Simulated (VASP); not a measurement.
# HfSiO4 (P1) in VASP: relaxation of cell and atoms with PBE

Aim: the relaxation of cell and atoms of HfSiO4 with PBE.

Everything below comes from runs of VASP 6.6.1. Logs are shortened: lines on timing, memory, paths and dates and some standing lists are left out, and cuts for length are marked.

## 1. The cell of the first run

The typed cell holds 12 atoms: a = 5.614 Å, b = 5.457 Å, c = 5.498 Å, α = 107.11°, β = 106.18°, γ = 114.43°.

## 2. Relaxation of cell and atoms, PBE

File INCAR:

```
SYSTEM = HfSiO4
PREC = Accurate
ENCUT = 600
EDIFF = 1E-6
ISMEAR = 0
SIGMA = 0.1
LREAL = .False.
LASPH = .True.
NELM = 60
ALGO = Normal
ISIF = 3
LWAVE = .False.
LCHARG = .False.
GGA = PE
IBRION = 2
NSW = 80
EDIFFG = -0.025
```

File KPOINTS:

```
regular mesh
0
Gamma
  4 4 4
  0 0 0
```

File POSCAR:

```
HfSiO4
1.0
   -3.2610328248      3.3847467899      3.0697671798
    3.2364586387     -3.2781179977      2.9247900580
    3.2715946555      3.2886798284     -2.9519441274
Hf Si O
2 2 8
Direct
    0.7253369413      0.2262123920      0.4857512657
    0.0012416383     -0.0174269736      0.0164443100
    0.2729488281      0.7785861332      0.4925405809
    0.5060029210      0.5235944940      0.0233129008
    0.1317578398      0.2940601694      0.7784317333
    0.0652509588      0.7358558061      0.6873424587
    0.4953981826      0.3239868483      0.1904419853
    0.1111636882      0.4221537504      0.3211014617
    0.6295191567      0.9430744125      0.6893267316
    0.6689930551      0.8422081640      0.1881600405
    0.2197496101      0.9025336597      0.3109442663
    0.6726371798      0.5251611440      0.8162022651
```

Potentials or basis: VASP PAW PBE potentials, release 64 (Hf_pv, Si, O).

On the command line:

```bash
$ cat potpaw_PBE.64/Hf_pv/POTCAR potpaw_PBE.64/Si/POTCAR potpaw_PBE.64/O/POTCAR > POTCAR
$ mpirun -np 1 vasp_std > vasp.out
```

OUTCAR:

```text
SYSTEM = HfSiO4
   PREC = Accurate
   ENCUT = 600
   EDIFF = 1E-6
   ISMEAR = 0
   LREAL = .False.
   LASPH = .True.
   NELM = 60
   ISIF = 3
   GGA = PE
   IBRION = 2
   NSW = 80
   EDIFFG = -0.025

 ion  position               nearest neighbor table
   1  0.725  0.226  0.486-  10 2.08   7 2.12   9 2.14   5 2.20  12 2.24   6 2.28  11 2.33   8 2.53
                             3 2.72   3 3.28   4 3.36   2 3.55   2 3.57   2 3.61   2 3.76
   2  0.001  0.983  0.016-  11 2.02  12 2.07   6 2.13   8 2.19   9 2.22  10 2.28   7 2.30   5 2.44
                             4 2.89   4 3.11   3 3.36   1 3.55   1 3.57   1 3.61   1 3.76
   3  0.273  0.779  0.493-  11 1.39   8 1.57   9 1.65   6 1.78   1 2.72   1 3.28   2 3.36
   4  0.506  0.524  0.023-  10 1.41   7 1.61  12 1.66   5 1.75   2 2.89   2 3.11   1 3.36
   5  0.132  0.294  0.778-   4 1.75   1 2.20   2 2.44
   6  0.065  0.736  0.687-   3 1.78   2 2.13   1 2.28
   7  0.495  0.324  0.190-   4 1.61   1 2.12   2 2.30
   8  0.111  0.422  0.321-   3 1.57   2 2.19   1 2.53
   9  0.630  0.943  0.689-   3 1.65   1 2.14   2 2.22
  10  0.669  0.842  0.188-   4 1.41   1 2.08   2 2.28
  11  0.220  0.903  0.311-   3 1.39   2 2.02   1 2.33
  12  0.673  0.525  0.816-   4 1.66   2 2.07   1 2.24

  LATTYP: Found a triclinic cell.
 ALAT       =     5.4984289333
 B/A-ratio  =     1.1836323778
 C/A-ratio  =     1.0904125401
 COS(alpha) =     0.0082414733
 COS(beta)  =     0.5285826005
 COS(gamma) =     0.5982100558

  Lattice vectors:

 A1 = (   3.2715946555,   3.2886798284,  -2.9519441274)
 A2 = (   6.5080532942,   0.0105618307,  -0.0271540694)
 A3 = (   0.0245741861,  -0.1066287922,  -5.9945572378)

Analysis of symmetry for initial positions (statically):
=====================================================================
 Subroutine PRICEL returns:
 Original cell was already a primitive cell.

 Routine SETGRP: Setting up the symmetry group for a
 triclinic supercell.

 Subroutine GETGRP returns: Found  1 space group operations
 (whereof  1 operations were pure point group operations)
 out of a pool of  2 trial point group operations.

The static configuration has the point symmetry C_1 .

Analysis of symmetry for dynamics (positions and initial velocities):
=====================================================================
 Subroutine PRICEL returns:
 Original cell was already a primitive cell.

 Routine SETGRP: Setting up the symmetry group for a
 triclinic supercell.

 Subroutine GETGRP returns: Found  1 space group operations
 (whereof  1 operations were pure point group operations)
 out of a pool of  2 trial point group operations.

The dynamic configuration has the point symmetry C_1 .

 Subroutine INISYM returns: Found  1 space group operations
 (whereof  1 operations are pure point group operations),
 and found     1 'primitive' translations

----------------------------------------------------------------------------------------

                                     Primitive cell

  volume of cell :     130.1314

  direct lattice vectors                    reciprocal lattice vectors
    -3.261032825  3.384746790  3.069767180     0.000446649  0.146948201  0.164205967
     3.236458639 -3.278117998  2.924790058     0.154359881 -0.003201743  0.167507729
     3.271594655  3.288679828 -2.951944127     0.153404447  0.149641158 -0.002032889

  length of vectors
     5.613761346  5.456658227  5.498428933     0.220357829  0.227807074  0.214311766

  position of ions in fractional coordinates (direct lattice)
     0.725336941  0.226212392  0.485751266
     0.001241638  0.982573026  0.016444310
     0.272948828  0.778586133  0.492540581
     0.506002921  0.523594494  0.023312901
     0.131757840  0.294060169  0.778431733
     0.065250959  0.735855806  0.687342459
     0.495398183  0.323986848  0.190441985
     0.111163688  0.422153750  0.321101462
     0.629519157  0.943074413  0.689326732
     0.668993055  0.842208164  0.188160041
     0.219749610  0.902533660  0.310944266
     0.672637180  0.525161144  0.816202265

  ion indices of the primitive-cell ions
   primitive index   ion index
                 1           1
                 2           2
                 3           3
                 4           4
[... 28 lines left out ...]
     0.000000000  0.000000000  0.000000000

 Subroutine IBZKPT returns following result:
 ===========================================

 Found     36 irreducible k-points:

 Following reciprocal coordinates:
            Coordinates               Weight
  0.000000  0.000000  0.000000      1.000000
  0.250000  0.000000 -0.000000      2.000000
  0.500000  0.000000 -0.000000      1.000000
  0.000000  0.250000 -0.000000      2.000000
  0.250000  0.250000  0.000000      2.000000
  0.500000  0.250000 -0.000000      2.000000
[... 16 lines left out ...]
  0.000000 -0.250000  0.250000      2.000000
  0.250000 -0.250000  0.250000      2.000000
 [... further k-points ...]
   k-points           NKPTS =     36   k-points in BZ     NKDIM =     36   number of bands    NBANDS=     45
   number of dos      NEDOS =    301   number of ions     NIONS =     12
   total plane-waves  NPLWV = 110592
   dimension x,y,z NGX =    48 NGY =   48 NGZ =   48
   dimension x,y,z NGXF=    96 NGYF=   96 NGZF=   96
   ions per type =               2   2   8
   NGX,Y,Z   is equivalent  to a cutoff of  14.21, 14.62, 14.51 a.u.
   NGXF,Y,Z  is equivalent  to a cutoff of  28.43, 29.25, 29.03 a.u.
 SYSTEM =  HfSiO4
   PREC   = accura    normal or accurate (medium, high low for compatibility)
   ISTART =      0    job   : 0-new  1-cont  2-samecut
   ICHARG =      2    charge: 1-file 2-atom 10-const
   ISPIN  =      1    spin polarized calculation?
   LNONCOLLINEAR =      F non collinear calculations
   LSORBIT =      F    spin-orbit coupling
   LASPH  =      T    aspherical Exc in radial PAW
   ENCUT  =  600.0 eV  44.10 Ry    6.64 a.u.  11.21 10.90 10.98*2*pi/ulx,y,z
   NELM   =     60;   NELMIN=  2; NELMDL= -5     # of ELM steps
   EDIFF  = 0.1E-05   stopping-criterion for ELM
   LREAL  =      F    real-space projection
   EDIFFG = -.3E-01   stopping-criterion for IOM
   NSW    =     80    number of steps for IOM
   IBRION =      2    ionic relax: 0-MD 1-quasi-New 2-CG
   NFREE  =      1    steps in history (QN), initial steepest desc. (CG)
   ISIF   =      3    stress and relaxation
   ISYM   =      2    0-nonsym 1-usesym 2-fastsym
   POTIM  = 0.5000    time-step for ionic-motion
   TEBEG  =    0.0;   TEEND  =   0.0 temperature during run
   PSTRESS=    0.0 pullay stress
   NELECT =      76.0000    total number of electrons
   NUPDOWN=      -1.0000    fix difference up-down
   EMIN   =  10.00;   EMAX   =-10.00  energy-range for DOS
   EFERMI =   0.00;   METHOD = LEGACY
   ISMEAR =     0;   SIGMA  =   0.10  broadening in eV -4-tet -1-fermi 0-gaus
   EFERMI_NEDOS =   21; number of points for ismear=-14 and -15
   IALGO  =     38    algorithm
   IMIX   =      4    mixing-type and parameters
     AMIX     =   0.40;   BMIX     =  1.00
     AMIX_MAG =   1.60;   BMIX_MAG =  1.00
  volume/ion in A,a.u.               =      10.84        73.18
  Fermi-wavevector in a.u.,A,eV,Ry     =   1.368418  2.585934 25.477820  1.872567
  Thomas-Fermi vector in A             =   2.494384
   LORBIT       =      0    0 simple, 1 ext, 2 COOP (PROOUT), +10 PAW based schemes
   GGA     = PE    functional components
   LHFCALC =     F    Hartree Fock is set to
   AEXX    =    0.0000 exact exchange contribution
   IVDW    =     0    specifies the selected vdW correction
   LEPSILON=     F    determine dielectric tensor
   LRPA    =     F    only Hartree local field effects (RPA)
 conjugate gradient relaxation of ions
 non-spin polarized calculation
 Gauss-broadening in eV      SIGMA  =   0.10
  energy-cutoff  :      600.00
  volume of cell :      130.13
 maximum number of plane-waves:      4359
 NGX is ok and might be reduce to    48
   NGX = 23   NGY = 21   NGZ = 21

--------------------------------------- Ionic step        1  -------------------------------------------

 number of electron      75.9999999 magnetization

 Free energy of the ion-electron system (eV)
  ---------------------------------------------------
  ext. energy  EPLUGINS =         0.00000000
  ---------------------------------------------------
  free energy    TOTEN  =      -104.00459682 eV

  energy without entropy =     -104.00459682  energy(sigma->0) =     -104.00459682

------------------------ aborting loop because EDIFF is reached ----------------------------------------

  FORCE on cell =-STRESS in cart. coord.  units (eV):
  Direction    XX          YY          ZZ          XY          YZ          ZX
  --------------------------------------------------------------------------------------
  -------------------------------------------------------------------------------------
  Total       13.2808330     10.1483505     14.0123514     -1.1717879    -12.2419390     10.2634282
  in kB      163.5135896    124.9464709    172.5200427    -14.4270505   -150.7227282    126.3633080
  external PRESSURE =     153.6600344 kB  Pullay stress =       0.0000000 kB
[... 119 lines left out ...]
  FREE ENERGIE OF THE ION-ELECTRON SYSTEM (eV)
  ---------------------------------------------------
  free  energy   TOTEN  =      -101.2938877676 eV

  energy  without entropy=     -101.2938877676  energy(sigma->0) =     -101.29388777

[... ionic steps 4 to 35 ...]

--------------------------------------- Ionic step       36  -------------------------------------------

 number of electron      76.0000007 magnetization

------------------------ aborting loop because EDIFF is reached ----------------------------------------
[... 87 lines left out ...]
--------------------------------------- Ionic step       38  -------------------------------------------

 number of electron      76.0000007 magnetization

 Free energy of the ion-electron system (eV)
  ---------------------------------------------------
  ext. energy  EPLUGINS =         0.00000000
  ---------------------------------------------------
  free energy    TOTEN  =      -108.68828855 eV

  energy without entropy =     -108.68828855  energy(sigma->0) =     -108.68828855

 E-fermi :   3.6492     XC(G=0): -10.9911

 val. band max:        3.1349727512   @ k =   0.0000   0.0000   0.0000
 cond. band min:       8.4811030452   @ k =   0.2500   0.2500   0.2500
 fundamental gap:      5.3461302940
 Fermi energy:         3.6491548754

 k-point     1 :       0.0000    0.0000    0.0000
  band No.  band energies     occupation
      1     -26.2562      2.00000
      2     -26.2559      2.00000
      3     -26.1902      2.00000
      4     -26.1803      2.00000
      5     -26.0918      2.00000
      6     -26.0914      2.00000
[... 1141 lines left out ...]
     44      10.0748      0.00000
     45      10.2938      0.00000

 [... further k-points ...]

------------------------ aborting loop because EDIFF is reached ----------------------------------------

  FORCE on cell =-STRESS in cart. coord.  units (eV):
  Direction    XX          YY          ZZ          XY          YZ          ZX
  --------------------------------------------------------------------------------------
  -------------------------------------------------------------------------------------
  Total       -0.0388271      0.0118215     -0.0234938     -0.0076581      0.0219546      0.0047219
  in kB       -0.4730441      0.1440257     -0.2862336     -0.0933012      0.2674801      0.0575282
  external PRESSURE =      -0.2050840 kB  Pullay stress =       0.0000000 kB
[... 27 lines left out ...]
  FREE ENERGIE OF THE ION-ELECTRON SYSTEM (eV)
  ---------------------------------------------------
  free  energy   TOTEN  =      -108.6882885457 eV

  energy  without entropy=     -108.6882885457  energy(sigma->0) =     -108.68828855

 reached required accuracy - stopping structural energy minimisation
```

It took 63 min on 1 thread of Intel Xeon 6975P-C (Granite Rapids), shared host; peak memory 0.5 GiB.

What came out:

| Property | Result |
| --- | --- |
| Free energy | -108.6883 eV |
| Relaxed volume | 10.96 Å³/atom |
| Relaxed cell | a = 5.559 Å, b = 5.560 Å, c = 5.561 Å, α = 106.95°, β = 106.96°, γ = 114.63° |
| Space group after relaxing (to 0.1 Å) | I4_1/amd (No. 141) |
| Pressure after relaxing | 0.0 GPa |
| Largest force after relaxing | 0.020 eV/Å |
| Band gap on the k mesh | 5.35 eV (least direct gap 5.70 eV) |

Forces on the atoms (eV/Å):
```
Hf   0.003  0.002 -0.005
Hf   0.004  0.003 -0.003
Si  -0.009 -0.001 -0.004
Si  -0.004  0.018 -0.007
O   -0.003 -0.010 -0.007
O    0.000 -0.005  0.000
O    0.005 -0.005  0.009
O    0.008 -0.003 -0.005
O    0.004  0.002  0.002
O    0.004  0.005  0.005
O   -0.007  0.002  0.006
O   -0.004 -0.008  0.009
```

Final structure:
```
Hf Si O
1.0
    -3.30903    3.30803    3.00246
     3.30887   -3.30875    3.00195
     3.31013    3.30973   -3.00264
Hf Si O
2 2 8
Direct
  0.74999 0.25002 0.49993
  0.00003 0.00002 0.99996
  0.25003 0.75008 0.50009
  0.49996 0.50004 0.99993
  0.13365 0.31828 0.81514
  0.06859 0.75301 0.68499
  0.50308 0.31831 0.18470
  0.06846 0.38370 0.31511
  0.61641 0.93135 0.68442
  0.68118 0.86635 0.18438
  0.24670 0.93203 0.31571
  0.68194 0.49681 0.81563
```

Levels at points of the mesh, in eV from the valence-band top:
```
           k point  band 34  band 35  band 36  band 37  band 38  band 39  band 40  band 41  band 42  band 43
(0.00, 0.00, 0.00)    -0.68    -0.58    -0.58    -0.53     0.00     5.70     6.01     6.01     6.12     6.12
(0.50, 0.00, 0.00)    -1.11    -0.94    -0.80    -0.25    -0.21     5.59     5.74     6.47     6.64     6.75
(0.00, 0.50, 0.00)    -1.11    -0.94    -0.80    -0.25    -0.21     5.59     5.74     6.47     6.64     6.75
(0.50, 0.50, 0.00)    -0.98    -0.90    -0.90    -0.59    -0.59     5.35     5.35     6.43     6.43     6.43
(0.00, 0.00, 0.50)    -0.98    -0.90    -0.90    -0.59    -0.59     5.35     5.35     6.43     6.43     6.43
(0.50, 0.00, 0.50)    -1.11    -0.94    -0.80    -0.25    -0.21     5.59     5.74     6.47     6.64     6.74
(0.00, 0.50, 0.50)    -1.11    -0.94    -0.80    -0.25    -0.21     5.59     5.74     6.47     6.64     6.75
(0.50, 0.50, 0.50)    -1.29    -1.08    -1.08    -0.88    -0.88     6.17     6.17     6.46     6.46     6.62
```

Caveat: spin-orbit coupling is left out, which moves the levels of the heavy elements. PBE usually gives volumes a little too large and moduli too small.
